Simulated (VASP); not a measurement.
# Br (I4_1/amd) in VASP: notebook

The runs below take Br through single point, with PBE.

Program: VASP 6.6.1. These are calculated values, not measurements. Logs are shortened: lines on timing, memory, paths and dates and some standing lists are left out, and cuts for length are marked.

## 1. The cell of the first run

Symmetry: I4_1/amd, No. 141, tetragonal system. Conventional cell: a = 4.998 Å, b = 4.998 Å, c = 2.944 Å, α = 90.00°, β = 90.00°, γ = 90.00°. Within 3.4 Å of Br (site symmetry -4m2) lie 10 Br at 2.61 to 3.33 Å.

## 2. Single point, PBE (18.38 Å³/atom)

INCAR reads:

```
ALGO = Normal
EDIFF = 1E-6
ENCUT = 520
GGA = PE
ISIF = 2
ISMEAR = -1
LASPH = T
LCHARG = T
LELF = T
LREAL = F
LVHAR = T
LWAVE = F
NBANDS = 14
NELM = 80
PREC = Accurate
SIGMA = 0.1
```

KPOINTS reads:

```
k-points
0
Gamma
  13 13 13
```

POSCAR reads:

```
Br
1.0
   -2.4989950276      2.4989950276      1.4717897155
    2.4989950276     -2.4989950276      1.4717897155
    2.4989950276      2.4989950276     -1.4717897155
Br
2
Direct
   -0.3750000000     -0.1250000000     -0.2500000000
    0.3750000000      0.1250000000      0.2500000000
```

Potentials or basis: VASP PAW PBE potentials, release 64 (Br).

Started as:

```bash
> cat potpaw_PBE.64/Br/POTCAR > POTCAR
> mpirun -np 1 vasp_std > vasp.out
```

OUTCAR:

```text
EDIFF = 1E-6
   ENCUT = 520
   GGA = PE
   ISIF = 2
   ISMEAR = -1
   LASPH = T
   LREAL = F
   NELM = 80
   PREC = Accurate

 ion  position               nearest neighbor table
   1  0.625  0.875  0.750-   2 2.61   2 2.61   2 2.61   2 2.61
   2  0.375  0.125  0.250-   1 2.61   1 2.61   1 2.61   1 2.61

  LATTYP: Found a body centered tetragonal cell.
 ALAT       =     4.9979900552
 C/A-ratio  =     0.5889526387

  Lattice vectors:

 A1 = (  -2.4989950276,   2.4989950276,   1.4717897155)
 A2 = (   2.4989950276,  -2.4989950276,   1.4717897155)
 A3 = (   2.4989950276,   2.4989950276,  -1.4717897155)

Analysis of symmetry for initial positions (statically):
=====================================================================
 Subroutine PRICEL returns:
 Original cell was already a primitive cell.

 Routine SETGRP: Setting up the symmetry group for a
 body centered tetragonal supercell.

 Subroutine GETGRP returns: Found 16 space group operations
 (whereof  4 operations were pure point group operations)
 out of a pool of 16 trial point group operations.

The static configuration has the point symmetry C_2h.
 The point group associated with its full space group is D_4h.

Analysis of symmetry for dynamics (positions and initial velocities):
=====================================================================
 Subroutine PRICEL returns:
 Original cell was already a primitive cell.

 Routine SETGRP: Setting up the symmetry group for a
 body centered tetragonal supercell.

 Subroutine GETGRP returns: Found 16 space group operations
 (whereof  4 operations were pure point group operations)
 out of a pool of 16 trial point group operations.

The dynamic configuration has the point symmetry C_2h.
 The point group associated with its full space group is D_4h.

 Subroutine INISYM returns: Found 16 space group operations
 (whereof  4 operations are pure point group operations),
 and found     1 'primitive' translations

----------------------------------------------------------------------------------------

                                     Primitive cell

  volume of cell :      36.7652

  direct lattice vectors                    reciprocal lattice vectors
    -2.498995028  2.498995028  1.471789715     0.000000000  0.200080430  0.339722445
     2.498995028 -2.498995028  1.471789715     0.200080430  0.000000000  0.339722445
     2.498995028  2.498995028 -1.471789715     0.200080430  0.200080430  0.000000000

  length of vectors
     3.828330872  3.828330872  3.828330872     0.394263260  0.394263260  0.282956458

  position of ions in fractional coordinates (direct lattice)
     0.625000000  0.875000000  0.750000000
     0.375000000  0.125000000  0.250000000

  ion indices of the primitive-cell ions
   primitive index   ion index
                 1           1
                 2           2

----------------------------------------------------------------------------------------

 KPOINTS: k-points

Automatic generation of k-mesh.
 Grid dimensions read from file:
 generate k-points for:   13   13   13

 Generating k-lattice:

  Cartesian coordinates                     Fractional coordinates (reciprocal lattice)
     0.000000000  0.015390802  0.026132496     0.076923077 -0.000000000  0.000000000
     0.015390802  0.000000000  0.026132496    -0.000000000  0.076923077  0.000000000
     0.015390802  0.015390802  0.000000000     0.000000000  0.000000000  0.076923077

  Length of vectors
     0.030327943  0.030327943  0.021765881

  Shift w.r.t. Gamma in fractional coordinates (k-lattice)
     0.000000000  0.000000000  0.000000000

 Subroutine IBZKPT returns following result:
 ===========================================

 Found    196 irreducible k-points:

 Following reciprocal coordinates:
            Coordinates               Weight
  0.000000  0.000000  0.000000      1.000000
  0.076923  0.000000 -0.000000      8.000000
  0.153846  0.000000 -0.000000      8.000000
  0.230769  0.000000  0.000000      8.000000
  0.307692  0.000000 -0.000000      8.000000
  0.384615  0.000000  0.000000      8.000000
[... 16 lines left out ...]
  0.384615  0.153846 -0.000000     16.000000
  0.461538  0.153846  0.000000     16.000000
 [... further k-points ...]
   k-points           NKPTS =    196   k-points in BZ     NKDIM =    196   number of bands    NBANDS=     14
   number of dos      NEDOS =    301   number of ions     NIONS =      2
   total plane-waves  NPLWV =  21952
   dimension x,y,z NGX =    28 NGY =   28 NGZ =   28
   dimension x,y,z NGXF=    56 NGYF=   56 NGZF=   56
   ions per type =               2
   NGX,Y,Z   is equivalent  to a cutoff of  12.16, 12.16, 12.16 a.u.
   NGXF,Y,Z  is equivalent  to a cutoff of  24.32, 24.32, 24.32 a.u.
 SYSTEM =  unknown system
   PREC   = accura    normal or accurate (medium, high low for compatibility)
   ISTART =      0    job   : 0-new  1-cont  2-samecut
   ICHARG =      2    charge: 1-file 2-atom 10-const
   ISPIN  =      1    spin polarized calculation?
   LNONCOLLINEAR =      F non collinear calculations
   LSORBIT =      F    spin-orbit coupling
   LASPH  =      T    aspherical Exc in radial PAW
   ENCUT  =  520.0 eV  38.22 Ry    6.18 a.u.   7.12  7.12  7.12*2*pi/ulx,y,z
   NELM   =     80;   NELMIN=  2; NELMDL= -5     # of ELM steps
   EDIFF  = 0.1E-05   stopping-criterion for ELM
   LREAL  =      F    real-space projection
   EDIFFG = 0.1E-04   stopping-criterion for IOM
   NSW    =      0    number of steps for IOM
   IBRION =     -1    ionic relax: 0-MD 1-quasi-New 2-CG
   NFREE  =      0    steps in history (QN), initial steepest desc. (CG)
   ISIF   =      2    stress and relaxation
   ISYM   =      2    0-nonsym 1-usesym 2-fastsym
   POTIM  = 0.5000    time-step for ionic-motion
   TEBEG  =    0.0;   TEEND  =   0.0 temperature during run
   PSTRESS=    0.0 pullay stress
   NELECT =      14.0000    total number of electrons
   NUPDOWN=      -1.0000    fix difference up-down
   EMIN   =  10.00;   EMAX   =-10.00  energy-range for DOS
   EFERMI =   0.00;   METHOD = LEGACY
   ISMEAR =    -1;   SIGMA  =   0.10  broadening in eV -4-tet -1-fermi 0-gaus
   EFERMI_NEDOS =   21; number of points for ismear=-14 and -15
   IALGO  =     38    algorithm
   IMIX   =      4    mixing-type and parameters
     AMIX     =   0.40;   BMIX     =  1.00
     AMIX_MAG =   1.60;   BMIX_MAG =  1.00
  volume/ion in A,a.u.               =      18.38       124.05
  Fermi-wavevector in a.u.,A,eV,Ry     =   1.186603  2.242354 19.157356  1.408026
  Thomas-Fermi vector in A             =   2.322772
   LORBIT       =      0    0 simple, 1 ext, 2 COOP (PROOUT), +10 PAW based schemes
   GGA     = PE    functional components
   LHFCALC =     F    Hartree Fock is set to
   AEXX    =    0.0000 exact exchange contribution
   IVDW    =     0    specifies the selected vdW correction
   LEPSILON=     F    determine dielectric tensor
   LRPA    =     F    only Hartree local field effects (RPA)
 non-spin polarized calculation
  energy-cutoff  :      520.00
  volume of cell :       36.77
 maximum number of plane-waves:      1022
   NGX = 15   NGY = 15   NGZ = 15

 number of electron      13.9999997 magnetization

 Free energy of the ion-electron system (eV)
  ---------------------------------------------------
  ext. energy  EPLUGINS =         0.00000000
  ---------------------------------------------------
  free energy    TOTEN  =        -0.32912328 eV

  energy without entropy =       -0.26144002  energy(sigma->0) =       -0.29528165

 E-fermi :   6.7622     XC(G=0): -10.9571

 val. band max:        6.7605243871   @ k =  -0.4615   0.1538   0.0769
 cond. band min:       6.7623332508   @ k =  -0.1538  -0.3077   0.0769
 fundamental gap:      0.0018088637
 Fermi energy:         6.7622280596

 k-point     1 :       0.0000    0.0000    0.0000
  band No.  band energies     occupation
      1     -12.4958      2.00000
      2      -6.7334      2.00000
      3       0.3002      2.00000
      4       0.3002      2.00000
      5       6.4656      1.90204
      6       6.5929      1.68924
      7       7.6163      0.00039
      8       7.6163      0.00039
      9       9.7156      0.00000
     10      15.2993      0.00000
     11      16.1259      0.00000
     12      16.2989      0.00000
     13      17.8242      0.00000
     14      18.9337      0.00000

 k-point     2 :       0.0769    0.0000   -0.0000
  band No.  band energies     occupation
      1     -12.3964      2.00000
      2      -6.7741      2.00000
      3       0.2958      2.00000
      4       0.4763      2.00000
      5       5.9313      1.99951
      6       6.0713      1.99801
      7       7.4471      0.00212
      8       7.5781      0.00057
      9       9.9257      0.00000
     10      15.9446      0.00000
     11      16.1972      0.00000
     12      16.7596      0.00000
     13      17.4873      0.00000
     14      17.5443      0.00000

 k-point     3 :       0.1538    0.0000   -0.0000
  band No.  band energies     occupation
      1     -12.1043      2.00000
      2      -6.8831      2.00000
      3       0.2918      2.00000
      4       0.9471      2.00000
      5       4.5652      2.00000
      6       5.0235      2.00000
      7       7.0198      0.14143
      8       7.4358      0.00237
      9      10.5411      0.00000
     10      15.1925      0.00000
     11      16.2293      0.00000
     12      16.9747      0.00000
     13      18.0518      0.00000
     14      18.2989      0.00000
[... 324 lines left out ...]
 k-point    23 :       0.3846    0.1538   -0.0000
  band No.  band energies     occupation
      1      -9.7513      2.00000
      2      -7.9333      2.00000
      3      -0.9801      2.00000
      4       0.9384      2.00000
      5       1.2577      2.00000
      6       3.4080      2.00000
      7       6.3266      1.97468
      8       6.6277      1.58665
      9      13.1621      0.00000
     10      13.8201      0.00000
     11      16.2895      0.00000
     12      18.1644      0.00000
     13      19.7522      0.00000
     14      21.0748      0.00000

 k-point    24 :       0.4615    0.1538    0.0000
  band No.  band energies     occupation
      1      -9.9317      2.00000
      2      -8.1011      2.00000
      3      -0.6736      2.00000
      4       0.9411      2.00000
      5       1.4835      2.00000
      6       3.8572      2.00000
      7       5.9177      1.99957
      8       6.7890      0.86699
      9      13.3945      0.00000
     10      14.4106      0.00000
     11      15.9293      0.00000
     12      18.2218      0.00000
     13      20.2313      0.00000
     14      20.9814      0.00000

 [... further k-points ...]

------------------------ aborting loop because EDIFF is reached ----------------------------------------

  FORCE on cell =-STRESS in cart. coord.  units (eV):
  Direction    XX          YY          ZZ          XY          YZ          ZX
  --------------------------------------------------------------------------------------
  -------------------------------------------------------------------------------------
  Total        9.5658502      9.5658502      9.6028741      0.0000000     -0.0000000      0.0000000
  in kB      416.8670962    416.8670962    418.4805500      0.0000000     -0.0000000      0.0000000
  external PRESSURE =     417.4049141 kB  Pullay stress =       0.0000000 kB

 VOLUME and BASIS-vectors are now :
 -----------------------------------------------------------------------------
  energy-cutoff  :      520.00
  volume of cell :       36.77
      direct lattice vectors                 reciprocal lattice vectors
    -2.498995028  2.498995028  1.471789715     0.000000000  0.200080430  0.339722445
     2.498995028 -2.498995028  1.471789715     0.200080430  0.000000000  0.339722445
     2.498995028  2.498995028 -1.471789715     0.200080430  0.200080430  0.000000000

 POSITION                                       TOTAL-FORCE (eV/Angst)
 -----------------------------------------------------------------------------------
      2.49900      1.24950      1.10384        -0.000000      0.000000     -0.000000
     -0.00000      1.24950      0.36795         0.000000     -0.000000      0.000000
 -----------------------------------------------------------------------------------
    total drift:                               -0.000000      0.000000     -0.000000

  FREE ENERGIE OF THE ION-ELECTRON SYSTEM (eV)
  ---------------------------------------------------
  free  energy   TOTEN  =        -0.3291232837 eV

  energy  without entropy=       -0.2614400217  energy(sigma->0) =       -0.29528165
```

Wall time 34 s (1 thread of Intel Xeon 8481C, shared host); peak memory 0.21 GiB.

What came out:

* Free energy: -0.3291 eV
* Pressure: 41.7 GPa
* Band gap on the k mesh: zero (bands 7 and 8 overlap by 4.09 eV)

Caveat: the cell stands under pressure.

## 3. Single point, PBE

This run uses another cell than the first one, of 21.55 Å³/atom.

INCAR reads:

```
PREC = Accurate ; ENCUT = 520
EDIFF = 1E-6 ; ISMEAR = -1
SIGMA = 0.1 ; LREAL = False
LASPH = True ; NELM = 100
ALGO = Normal ; ISIF = 2
LWAVE = False ; LCHARG = False
GGA = PE ; NBANDS = 14
```

KPOINTS reads:

```
regular mesh
0
Gamma
  13 13 13
```

POSCAR reads:

```
Br
1.0
   -2.6105636050      2.6105636050      1.5812076578
    2.6105636050     -2.6105636050      1.5812076578
    2.6105636050      2.6105636050     -1.5812076578
Br
2
Direct
   -0.3750000000     -0.1250000000     -0.2500000000
    0.3750000000      0.1250000000      0.2500000000
```

Potentials or basis: VASP PAW PBE potentials, release 64 (Br).

Started as:

```bash
> cat potpaw_PBE.64/Br/POTCAR > POTCAR
> mpirun -np 1 vasp_std > vasp.out
```

It took 54 s on 1 thread of Intel Xeon 8481C, shared host; peak memory 0.24 GiB.

The run converged. Its results:

| Item | Value |
| --- | --- |
| Free energy | -1.5067 eV |
| Pressure | 20.1 GPa |
| Band gap on the k mesh | zero (bands 7 and 8 overlap by 3.05 eV) |

Stress tensor (GPa, compression positive):
```
20.11  0.00  0.00
 0.00 20.11  0.00
 0.00  0.00 20.21
```

Levels at points of the mesh, in eV from the Fermi level:
| k point | band 3 | band 4 | band 5 | band 6 | band 7 | band 8 | band 9 | band 10 | band 11 | band 12 |
| --- | --- | --- | --- | --- | --- | --- | --- | --- | --- | --- |
| (0.00, 0.00, 0.00) | -5.38 | -5.38 | -0.63 | -0.52 | 0.60 | 0.60 | 4.08 | 7.57 | 9.32 | 9.93 |

Caveat: the cell stands under pressure.

## 4. Single point, PBE

This run uses another cell than the first one, of 24.72 Å³/atom.

INCAR reads:

```
SYSTEM = Br
ALGO = Normal ; EDIFF = 1E-6
ENCUT = 520 ; GGA = PE
ISIF = 2 ; ISMEAR = -1
LASPH = .True. ; LCHARG = .False.
LREAL = .False. ; LWAVE = .False.
NBANDS = 14 ; NELM = 60
PREC = Accurate ; SIGMA = 0.1
```

KPOINTS reads:

```
k-points
0
Gamma
  13 13 13
  0 0 0
```

POSCAR reads:

```
Br
1.0
   -2.7070690538      2.7070690538      1.6867258027
    2.7070690538     -2.7070690538      1.6867258027
    2.7070690538      2.7070690538     -1.6867258027
Br
2
Direct
   -0.3750000000     -0.1250000000     -0.2500000000
    0.3750000000      0.1250000000      0.2500000000
```

Started as:

```bash
> cat potpaw_PBE.64/Br/POTCAR > POTCAR
> mpirun -np 1 vasp_std > vasp.out
```

Run time: 43 s. Hardware: 1 thread of Intel Xeon 8481C, shared host; peak memory 0.25 GiB.

Results (log left out):

| Quantity | Value |
| --- | --- |
| Free energy | -2.0606 eV |
| Pressure | 9.0 GPa |
| Band gap on the k mesh | zero (bands 7 and 8 overlap by 2.34 eV) |

Levels at points of the mesh, in eV from the Fermi level:
```
           k point  band 4  band 5  band 6  band 7  band 8  band 9  band 10  band 11
(0.00, 0.00, 0.00)   -4.58   -0.81   -0.72    0.42    0.42    4.94     6.92     9.35
```

Caveat: the cell stands under pressure.

## 5. Single point, PBE (24.72 Å³/atom)

This run uses another cell than the first one, of 24.72 Å³/atom.

INCAR reads:

```
  PREC = Accurate
  ENCUT = 520
  EDIFF = 1E-6
  ISMEAR = -1
  SIGMA = 0.1
  LREAL = F
  LASPH = T
  NELM = 80
  ALGO = Normal
  ISIF = 2
  LWAVE = F
  LCHARG = F
  GGA = PE
  NBANDS = 14
```

KPOINTS reads:

```
regular mesh
0
Gamma
  13 13 13
```

POSCAR is that of step 4.

Started as:

```bash
> cat potpaw_PBE.64/Br/POTCAR > POTCAR
> mpirun -np 1 vasp_std > vasp.out
```

Wall time 39 s (1 thread of Intel Xeon 8481C, shared host); peak memory 0.25 GiB.

The run converged. Its results:

| Property | Result |
| --- | --- |
| Free energy | -2.0606 eV |
| Pressure | 9.0 GPa |
| Band gap on the k mesh | zero (bands 7 and 8 overlap by 2.34 eV) |

Levels at points of the mesh, in eV from the Fermi level:
```tsv
k point	band 4	band 5	band 6	band 7	band 8	band 9	band 10	band 11
(0.00, 0.00, 0.00)	-4.58	-0.81	-0.72	0.42	0.42	4.94	6.92	9.35
```

Caveat: the cell stands under pressure.

(Part 1 of 2 ends here.)
